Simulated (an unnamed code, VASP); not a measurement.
# TiSe3: VASP beside the unnamed code

```
Ti Se
1.0
     5.63505    0.00000    0.00000
    -2.81753    4.88010    0.00000
     0.00000    0.00000    3.48084
Ti Se
1 3
Direct
  0.00000 0.00000 0.50000
  0.66585 0.00000 0.00000
  0.00000 0.66585 0.00000
  0.33415 0.33415 0.00000
```

Alike in both runs: functional PBE; k mesh 12 × 12 × 14; occupations gaussian, width 0.1 eV; no spin polarisation.

The unnamed code relaxed the structure, and its values are those at the end. VASP's run is a single point on that final structure, the one shown.

|  | VASP | unnamed code |
| --- | --- | --- |
| version | VASP 6.6.1 | unnamed code |
| potentials or method | VASP PAW PBE potentials, release 64 (Ti_sv, Se) | scalar-relativistic, plane waves, PAW |
| plane-wave cutoff (eV) | 520 | 420 |
| valence electrons in the cell | 30 | 60 |

The unnamed code gave:

```
gap on the k mesh at the Fermi level (eV) : none
pressure (GPa)                            : 0.0
rms of the force components (eV/Å)        : 0.000
```

What did VASP give for the same quantities?

gap on the k mesh at the Fermi level (eV): none; pressure (GPa): 0.1; rms of the force components (eV/Å): 0.006.

A gap of «none» marks a metal or a gap that the smearing closes. The functional is the same, so the differences come from potentials, cutoffs and numerics. VASP's potentials hold 30 valence electrons a cell and the unnamed code's 60, so a difference there can come from the potentials and not from the codes.

Cost of the runs:

|  | VASP | unnamed code |
| --- | --- | --- |
| wall time | not given | 285 s |
| run on | 1 core | 1 thread |
| processor | Intel Xeon Platinum 8488C (Sapphire Rapids) | Intel Xeon at 2.5 GHz (Skylake/Cascade Lake) |
| launch command | `mpirun -np 1 vasp_std > vasp.out` | `dft run input.yaml --threads 1 --pin off --max-ram 2560MiB --backend cpu --events-out ev --progress --plain --runs-dir out` |

Each time is that of a single run on a shared host, so it is rough. The unnamed code's time covers its whole relaxation, of 4 steps. The unnamed code was a development build. These times show the scale of the cost.
